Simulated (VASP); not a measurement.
Input of a VASP 6.6.1 run:

INCAR

```
PREC = Accurate
ENCUT = 600
EDIFF = 1E-7
ISMEAR = -1
SIGMA = 0.05
LREAL = False
LASPH = True
NELM = 120
ALGO = Normal
ISIF = 3
LWAVE = False
LCHARG = False
IBRION = 2
NSW = 60
EDIFFG = -0.005
PSTRESS = 3800.0
GGA_COMPAT = False
NELMIN = 4
```

KPOINTS

```
regular mesh
0
Gamma
  15 15 15
```

POSCAR

```
Os
1.0
    0.0000000000      2.1929145944      2.1929145944
    2.1929145944      0.0000000000      2.1929145944
    2.1929145944      2.1929145944      0.0000000000
Os
2
Direct
   -0.1250000000     -0.1250000000     -0.1250000000
    0.1250000000      0.1250000000      0.1250000000
```

Potentials or basis: VASP PAW LDA potentials, release 64 (Os).

Launch:

```console
$ cat potpaw_LDA.64/Os/POTCAR > POTCAR
$ mpirun -np 1 vasp_std > vasp.out
```

**Question.** Predict the band gap on the k mesh.

**Answer.** Zero (bands 8 and 9 overlap by 2.63 eV).

**Question.** Estimate the relaxed volume.

**Answer.** 11.82 Å³/atom.

**Question.** Estimate the space group after relaxing (to 0.1 Å).

**Answer.** Fd-3m (No. 227).

Final structure:
```yaml
crystal:
  lattice:
    - [0.00000, 2.27773, 2.27773]
    - [2.27773, 0.00000, 2.27773]
    - [2.27773, 2.27773, 0.00000]
  atoms:
    - { symbol: Os, position: [0.87500, 0.87500, 0.87500] }
    - { symbol: Os, position: [0.12500, 0.12500, 0.12500] }
```

Caveat: the cell is relaxed towards a set pressure, so the run minimises the enthalpy, not the energy; atoms lie so close that the PAW spheres overlap strongly, which falsifies energies and pressures; spin-orbit coupling is left out, which moves the levels of the heavy elements.

Time and hardware: the LDA cell relaxation behind this (2 atoms in its input) took 4.2 min of wall time on one MPI rank of Intel Xeon 8481C. The host was shared with other jobs.
